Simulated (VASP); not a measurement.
The system is C.

```
CELL_PARAMETERS angstrom
2.12732 -1.22828 0.00000
2.12732 1.22828 0.00000
-1.37907 0.00000 3.50283
ATOMIC_POSITIONS crystal
C 0.16664 0.16664 0.99991
C 0.83336 0.83336 0.00009
```

* Program: VASP 6.6.1
* Task: relaxation of cell and atoms
* Functional: RPBE
* Potentials or basis: VASP PAW PBE potentials, release 64 (C_h)
* Cutoff: 1300 eV
* k mesh: 13 × 13 × 8
* Occupations: fermi-dirac, width 0.05 eV
* Spin: no spin polarisation

At the start: pressure 7.3 GPa; volume 9.15 Å³/atom.

Question: Where does the relaxation end?

Answer: Over 26 steps the energy falls by 27.3 meV/atom and the volume is 11.87 Å³/atom (+29.7 %); space group R-3m (No. 166, to 0.1 Å) before and after.

The path:
| step | energy change (eV) | largest force (eV/Å) | pressure (GPa) | volume (Å³) |
| --- | --- | --- | --- | --- |
| 1 | 0.0000 | 0.0051 | 7.35 | 18.31 |
| 2 | 0.0255 | 0.0080 | -10.88 | 19.44 |
| 3 | -0.0093 | 0.0023 | 0.62 | 18.68 |
| 4 | -0.0138 | 0.0043 | 0.53 | 18.88 |
| 5 | -0.0252 | 0.0228 | 0.31 | 19.47 |
| 6 | -0.0406 | 0.0611 | 0.02 | 20.66 |
| 7 | -0.0533 | 0.1410 | -0.32 | 23.03 |
| 8 | 0.0694 | 3.4294 | 7.77 | 23.14 |
| 9 | -0.0538 | 0.0307 | 0.04 | 23.04 |
| 10 | -0.0538 | 0.0393 | 0.10 | 23.04 |
| 11 | -0.0538 | 0.0430 | 0.11 | 23.04 |
| 12 | -0.0521 | 0.3365 | 0.64 | 23.15 |
| 13 | -0.0539 | 0.0175 | 0.19 | 23.06 |
| 14 | -0.0539 | 0.0837 | -0.55 | 23.25 |
| 15 | -0.0540 | 0.0346 | -0.13 | 23.14 |
| 16 | -0.0541 | 0.0307 | -0.10 | 23.19 |
| 17 | -0.0542 | 0.0288 | -0.06 | 23.32 |
| 18 | -0.0543 | 0.0593 | 0.02 | 23.60 |
| 19 | -0.0543 | 0.0468 | -0.01 | 23.51 |
| 20 | -0.0544 | 0.0299 | 0.02 | 23.54 |
| 21 | -0.0545 | 0.0267 | 0.09 | 23.65 |
| 22 | -0.0543 | 0.1319 | 0.20 | 23.86 |
| 23 | -0.0545 | 0.0495 | 0.10 | 23.69 |
| 24 | -0.0545 | 0.0435 | 0.10 | 23.68 |
| 25 | -0.0545 | 0.0245 | 0.07 | 23.71 |
| 26 | -0.0545 | 0.0057 | 0.02 | 23.74 |

Final structure:
```
C
1.0
     2.14429   -1.23803   -0.00363
     2.14429    1.23803   -0.00363
    -1.39580    0.00000    4.47457
C
2
Direct
  0.16668 0.16668 0.00003
  0.83332 0.83332 0.99997
```

Caveat: the volume moved by over 15 % at a fixed basis, so the end points are rough; this functional lacks dispersion, which binds layers or chains, so the pressure and a relaxed spacing across them are unreliable; the PAW data sets were made with another functional, which shifts forces and pressure a little.

Time and hardware: the RPBE cell relaxation behind this (2 atoms in its input) took 54 min of wall time on one MPI rank of Intel Xeon Platinum 8488C (Sapphire Rapids). Launch command: `mpirun -np 1 vasp_std > vasp.out`. The host was shared with other jobs.
